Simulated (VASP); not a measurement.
Runs of VASP 6.6.1 on Er. The structure is that of space group P6_3/mmc (No. 194), or close to it. The cells are those of the table. 

```tsv
level	spin	cell	k mesh	cutoff (eV)	second try	gap on the mesh (eV)	pressure (GPa)	moment (μB)
PBEsol	collinear, ferromagnetic start	a = 3.629, b = 3.629, c = 5.697 Å, angles 90.0, 90.0, 120.0°, 2 atoms	9 × 9 × 5	520	-	none	(a)	4.41
PBEsol	off	a = 3.559, b = 3.559, c = 5.587 Å, angles 90.0, 90.0, 120.0°, 2 atoms	7 × 7 × 4	690	not_converged	none	-0.4	-
PBEsol	collinear, ferromagnetic start	a = 3.582, b = 3.582, c = 5.624 Å, angles 90.0, 90.0, 120.0°, 2 atoms	9 × 9 × 5	520	-	none	-0.5	4.59
PBE	collinear, ferromagnetic start	a = 3.559, b = 3.559, c = 5.587 Å, angles 90.0, 90.0, 120.0°, 2 atoms	5 × 5 × 3	690	not_converged	none	(b)	4.83
```

Alike in all rows: task single point; potentials or basis VASP PAW PBE potentials, release 64 (Er); smearing fermi-dirac 0.05 eV.

Task: Fill in the values left out.

Result: (a) -1.5; (b) 3.4.

Caveats: some runs use coarse meshes; spin-orbit coupling is left out, which moves the levels of the heavy elements; semilocal functionals describe open f shells poorly, which spoils levels, moments and volumes; the magnetic or orbital state may not be the lowest (at least some runs); the PAW data sets were made with another functional, which shifts forces and pressure a little (at least some runs).

A k mesh can miss the band edges, and the runs leave out spin-orbit coupling on Er.

A gap of «none» marks levels without a gap at the run's occupations.

Wall-clock times with 2 atoms in the input: PBE single point, 4.7 min on 4 MPI ranks; PBEsol single point (3 runs), 2 to 12 min each on 1 to 4 MPI ranks. They ran on various AMD EPYC and Intel Xeon processors. Launch command of the longest: `mpirun -np 1 vasp_std > vasp.out`. The times give a sense of scale, and aren't a controlled comparison. The hosts were shared with other jobs.
